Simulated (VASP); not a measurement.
# Os (Im-3m) in VASP: relaxation of cell and atoms with revPBE

Aim: the relaxation of cell and atoms of Os with revPBE.

All numbers are computed with VASP 6.6.1; they aren't measurements. Logs are shortened: lines on timing, memory, paths and dates and some standing lists are left out, and cuts for length are marked.

### 1 The cell of the first run

It takes space group Im-3m (No. 229, cubic). The conventional cell has a = 3.036 Å, b = 3.036 Å, c = 3.036 Å, α = 90.00°, β = 90.00°, γ = 90.00°. Os (site symmetry m-3m) has 14 Os at 2.63 to 3.04 Å within 3.5 Å.

This isn't the form of Os at room conditions, which is hcp.

### 2 Relaxation of cell and atoms, revPBE

INCAR reads:

```
PREC = Accurate
ENCUT = 600
EDIFF = 1E-7
ISMEAR = -1
SIGMA = 0.1
LREAL = False
LASPH = True
NELM = 120
ALGO = Normal
ISIF = 3
LWAVE = False
LCHARG = False
GGA = RE
IBRION = 2
NSW = 80
EDIFFG = -0.01
GGA_COMPAT = False
NELMIN = 4
```

KPOINTS reads:

```
regular mesh
0
Gamma
  14 14 14
```

POSCAR reads:

```
Os
1.0
   -1.5179840853      1.5179840853      1.5179840853
    1.5179840853     -1.5179840853      1.5179840853
    1.5179840853      1.5179840853     -1.5179840853
Os
1
Direct
    0.0000000000      0.0000000000      0.0000000000
```

Potentials or basis: VASP PAW PBE potentials, release 64 (Os).

Started as:

```
> cat potpaw_PBE.64/Os/POTCAR > POTCAR
> mpirun -np 1 vasp_std > vasp.out
```

OUTCAR:

```text
PREC = Accurate
   ENCUT = 600
   EDIFF = 1E-7
   ISMEAR = -1
   LREAL = False
   LASPH = True
   NELM = 120
   ISIF = 3
   GGA = RE
   IBRION = 2
   NSW = 80
   EDIFFG = -0.01
   NELMIN = 4

 ion  position               nearest neighbor table
   1  0.000  0.000  0.000-

  LATTYP: Found a body centered cubic cell.
 ALAT       =     3.0359681706

  Lattice vectors:

 A1 = (  -1.5179840853,   1.5179840853,   1.5179840853)
 A2 = (   1.5179840853,  -1.5179840853,   1.5179840853)
 A3 = (   1.5179840853,   1.5179840853,  -1.5179840853)

Analysis of symmetry for initial positions (statically):
=====================================================================
 Subroutine PRICEL returns:
 Original cell was already a primitive cell.

 Routine SETGRP: Setting up the symmetry group for a
 body centered cubic supercell.

 Subroutine GETGRP returns: Found 48 space group operations
 (whereof 48 operations were pure point group operations)
 out of a pool of 48 trial point group operations.

The static configuration has the point symmetry O_h .

Analysis of symmetry for dynamics (positions and initial velocities):
=====================================================================
 Subroutine PRICEL returns:
 Original cell was already a primitive cell.

 Routine SETGRP: Setting up the symmetry group for a
 body centered cubic supercell.

 Subroutine GETGRP returns: Found 48 space group operations
 (whereof 48 operations were pure point group operations)
 out of a pool of 48 trial point group operations.

The dynamic configuration has the point symmetry O_h .

 Subroutine INISYM returns: Found 48 space group operations
 (whereof 48 operations are pure point group operations),
 and found     1 'primitive' translations

----------------------------------------------------------------------------------------

                                     Primitive cell

  volume of cell :      13.9914

  direct lattice vectors                    reciprocal lattice vectors
    -1.517984085  1.517984085  1.517984085     0.000000000  0.329384217  0.329384217
     1.517984085 -1.517984085  1.517984085     0.329384217  0.000000000  0.329384217
     1.517984085  1.517984085 -1.517984085     0.329384217  0.329384217  0.000000000

  length of vectors
     2.629225561  2.629225561  2.629225561     0.465819628  0.465819628  0.465819628

  position of ions in fractional coordinates (direct lattice)
     0.000000000  0.000000000  0.000000000

  ion indices of the primitive-cell ions
   primitive index   ion index
                 1           1

----------------------------------------------------------------------------------------

 KPOINTS: regular mesh

Automatic generation of k-mesh.
 Grid dimensions read from file:
 generate k-points for:   14   14   14

 Generating k-lattice:

  Cartesian coordinates                     Fractional coordinates (reciprocal lattice)
     0.000000000  0.023527444  0.023527444     0.071428571  0.000000000  0.000000000
     0.023527444  0.000000000  0.023527444     0.000000000  0.071428571  0.000000000
     0.023527444  0.023527444  0.000000000     0.000000000  0.000000000  0.071428571

  Length of vectors
     0.033272831  0.033272831  0.033272831

  Shift w.r.t. Gamma in fractional coordinates (k-lattice)
     0.000000000  0.000000000  0.000000000

 Subroutine IBZKPT returns following result:
 ===========================================

 Found    104 irreducible k-points:

 Following reciprocal coordinates:
            Coordinates               Weight
  0.000000  0.000000  0.000000      1.000000
  0.071429  0.000000  0.000000     12.000000
  0.142857  0.000000  0.000000     12.000000
  0.214286  0.000000  0.000000     12.000000
  0.285714  0.000000  0.000000     12.000000
  0.357143  0.000000  0.000000     12.000000
[... 16 lines left out ...]
  0.285714  0.285714  0.000000     24.000000
  0.357143  0.285714  0.000000     24.000000
 [... further k-points ...]
   k-points           NKPTS =    104   k-points in BZ     NKDIM =    104   number of bands    NBANDS=      8
   number of dos      NEDOS =    301   number of ions     NIONS =      1
   total plane-waves  NPLWV =  13824
   dimension x,y,z NGX =    24 NGY =   24 NGZ =   24
   dimension x,y,z NGXF=    48 NGYF=   48 NGZF=   48
   ions per type =               1
   NGX,Y,Z   is equivalent  to a cutoff of  15.18, 15.18, 15.18 a.u.
   NGXF,Y,Z  is equivalent  to a cutoff of  30.35, 30.35, 30.35 a.u.
 SYSTEM =  unknown system
   PREC   = accura    normal or accurate (medium, high low for compatibility)
   ISTART =      0    job   : 0-new  1-cont  2-samecut
   ICHARG =      2    charge: 1-file 2-atom 10-const
   ISPIN  =      1    spin polarized calculation?
   LNONCOLLINEAR =      F non collinear calculations
   LSORBIT =      F    spin-orbit coupling
   LASPH  =      T    aspherical Exc in radial PAW
   ENCUT  =  600.0 eV  44.10 Ry    6.64 a.u.   5.25  5.25  5.25*2*pi/ulx,y,z
   NELM   =    120;   NELMIN=  4; NELMDL= -5     # of ELM steps
   EDIFF  = 0.1E-06   stopping-criterion for ELM
   LREAL  =      F    real-space projection
   EDIFFG = -.1E-01   stopping-criterion for IOM
   NSW    =     80    number of steps for IOM
   IBRION =      2    ionic relax: 0-MD 1-quasi-New 2-CG
   NFREE  =      1    steps in history (QN), initial steepest desc. (CG)
   ISIF   =      3    stress and relaxation
   ISYM   =      2    0-nonsym 1-usesym 2-fastsym
   POTIM  = 0.5000    time-step for ionic-motion
   TEBEG  =    0.0;   TEEND  =   0.0 temperature during run
   PSTRESS=    0.0 pullay stress
   NELECT =       8.0000    total number of electrons
   NUPDOWN=      -1.0000    fix difference up-down
   EMIN   =  10.00;   EMAX   =-10.00  energy-range for DOS
   EFERMI =   0.00;   METHOD = LEGACY
   ISMEAR =    -1;   SIGMA  =   0.10  broadening in eV -4-tet -1-fermi 0-gaus
   EFERMI_NEDOS =   21; number of points for ismear=-14 and -15
   IALGO  =     38    algorithm
   IMIX   =      4    mixing-type and parameters
     AMIX     =   0.40;   BMIX     =  1.00
     AMIX_MAG =   1.60;   BMIX_MAG =  1.00
  volume/ion in A,a.u.               =      13.99        94.42
  Fermi-wavevector in a.u.,A,eV,Ry     =   1.358786  2.567733 25.120415  1.846298
  Thomas-Fermi vector in A             =   2.485589
   LORBIT       =      0    0 simple, 1 ext, 2 COOP (PROOUT), +10 PAW based schemes
   GGA     = RE    functional components
   LHFCALC =     F    Hartree Fock is set to
   AEXX    =    0.0000 exact exchange contribution
   IVDW    =     0    specifies the selected vdW correction
   LEPSILON=     F    determine dielectric tensor
   LRPA    =     F    only Hartree local field effects (RPA)
 conjugate gradient relaxation of ions
 non-spin polarized calculation
  energy-cutoff  :      600.00
  volume of cell :       13.99
 maximum number of plane-waves:       476
 NGX is ok and might be reduce to    24

--------------------------------------- Ionic step        1  -------------------------------------------

 number of electron       7.9999999 magnetization

 Free energy of the ion-electron system (eV)
  ---------------------------------------------------
  ext. energy  EPLUGINS =         0.00000000
  ---------------------------------------------------
  free energy    TOTEN  =        -9.80895635 eV

  energy without entropy =       -9.76401913  energy(sigma->0) =       -9.78648774

------------------------ aborting loop because EDIFF is reached ----------------------------------------

  FORCE on cell =-STRESS in cart. coord.  units (eV):
  Direction    XX          YY          ZZ          XY          YZ          ZX
  --------------------------------------------------------------------------------------
  -------------------------------------------------------------------------------------
  Total        2.2403660      2.2403660      2.2403660      0.0000000      0.0000000      0.0000000
  in kB      256.5475774    256.5475774    256.5475774      0.0000000      0.0000000      0.0000000
  external PRESSURE =     256.5475774 kB  Pullay stress =       0.0000000 kB
[... 86 lines left out ...]
  FREE ENERGIE OF THE ION-ELECTRON SYSTEM (eV)
  ---------------------------------------------------
  free  energy   TOTEN  =        -9.8766757124 eV

  energy  without entropy=       -9.8260471421  energy(sigma->0) =       -9.85136143

[... ionic steps 4 to 13 ...]

--------------------------------------- Ionic step       14  -------------------------------------------

 number of electron       8.0000001 magnetization

------------------------ aborting loop because EDIFF is reached ----------------------------------------

  FORCE on cell =-STRESS in cart. coord.  units (eV):
  Direction    XX          YY          ZZ          XY          YZ          ZX
  --------------------------------------------------------------------------------------
  -------------------------------------------------------------------------------------
  Total        0.0137972      0.0137972      0.0137972      0.0000000      0.0000000      0.0000000
  in kB        1.4836913      1.4836913      1.4836913      0.0000000      0.0000000      0.0000000
  external PRESSURE =       1.4836913 kB  Pullay stress =       0.0000000 kB
[... 55 lines left out ...]
  energy  without entropy=       -9.8276279389  energy(sigma->0) =       -9.85259925

--------------------------------------- Ionic step       16  -------------------------------------------

 number of electron       8.0000001 magnetization

 Free energy of the ion-electron system (eV)
  ---------------------------------------------------
  ext. energy  EPLUGINS =         0.00000000
  ---------------------------------------------------
  free energy    TOTEN  =        -9.87757135 eV

  energy without entropy =       -9.82762105  energy(sigma->0) =       -9.85259620

 E-fermi :   8.8611     XC(G=0): -13.6571

 val. band max:        8.8455658456   @ k =   0.1429   0.0000   0.0000
 cond. band min:       8.8624908964   @ k =   0.0714   0.0714   0.0000
 fundamental gap:      0.0169250508
 Fermi energy:         8.8610668304

 k-point     1 :       0.0000    0.0000    0.0000
  band No.  band energies     occupation
      1      -1.7686      2.00000
      2       5.6522      2.00000
      3       5.6522      2.00000
      4       5.6522      2.00000
      5       8.8060      1.26841
      6       8.8060      1.26840
      7      25.0351      0.00000
      8      25.0351      0.00000
[... 243 lines left out ...]
 k-point    24 :       0.3571    0.2857    0.0000
  band No.  band energies     occupation
      1       3.0168      2.00000
      2       4.3876      2.00000
      3       5.1195      2.00000
      4       8.9829      0.45648
      5       9.4707      0.00449
      6      15.8102      0.00000
      7      16.9384      0.00000
      8      19.3255      0.00000

 [... further k-points ...]

------------------------ aborting loop because EDIFF is reached ----------------------------------------

  FORCE on cell =-STRESS in cart. coord.  units (eV):
  Direction    XX          YY          ZZ          XY          YZ          ZX
  --------------------------------------------------------------------------------------
  -------------------------------------------------------------------------------------
  Total        0.0096771      0.0096771      0.0096771     -0.0000000      0.0000000      0.0000000
  in kB        1.0404911      1.0404911      1.0404911     -0.0000000      0.0000000      0.0000000
  external PRESSURE =       1.0404911 kB  Pullay stress =       0.0000000 kB
[... 16 lines left out ...]
  FREE ENERGIE OF THE ION-ELECTRON SYSTEM (eV)
  ---------------------------------------------------
  free  energy   TOTEN  =        -9.8775713503 eV

  energy  without entropy=       -9.8276210461  energy(sigma->0) =       -9.85259620

 reached required accuracy - stopping structural energy minimisation
```

Run time: 75 s. Hardware: 1 thread of Intel Xeon (Emerald Rapids), shared host; peak memory 0.16 GiB.

Results:

```
Free energy                           : -9.8776 eV
Relaxed volume                        : 14.90 Å³/atom
Relaxed cell                          : a = 2.685 Å, b = 2.685 Å, c = 2.685 Å, α = 109.47°, β = 109.47°, γ = 109.47°
Space group after relaxing (to 0.1 Å) : Im-3m (No. 229)
Pressure after relaxing               : 0.1 GPa
Band gap on the k mesh                : zero (bands 4 and 5 overlap by 4.19 eV)
```

Final structure:
```cif
data_structure
_symmetry_space_group_name_H-M 'P 1'
_symmetry_Int_Tables_number 1
_cell_length_a 2.6850
_cell_length_b 2.6850
_cell_length_c 2.6850
_cell_angle_alpha 109.471
_cell_angle_beta 109.471
_cell_angle_gamma 109.471
_cell_volume 14.90
loop_
_atom_site_label
_atom_site_type_symbol
_atom_site_fract_x
_atom_site_fract_y
_atom_site_fract_z
_atom_site_occupancy
Os1 Os 0.00000 0.00000 0.00000 1
```

Caveat: the PAW data sets were made with another functional, which shifts forces and pressure a little; spin-orbit coupling is left out, which moves the levels of the heavy elements.
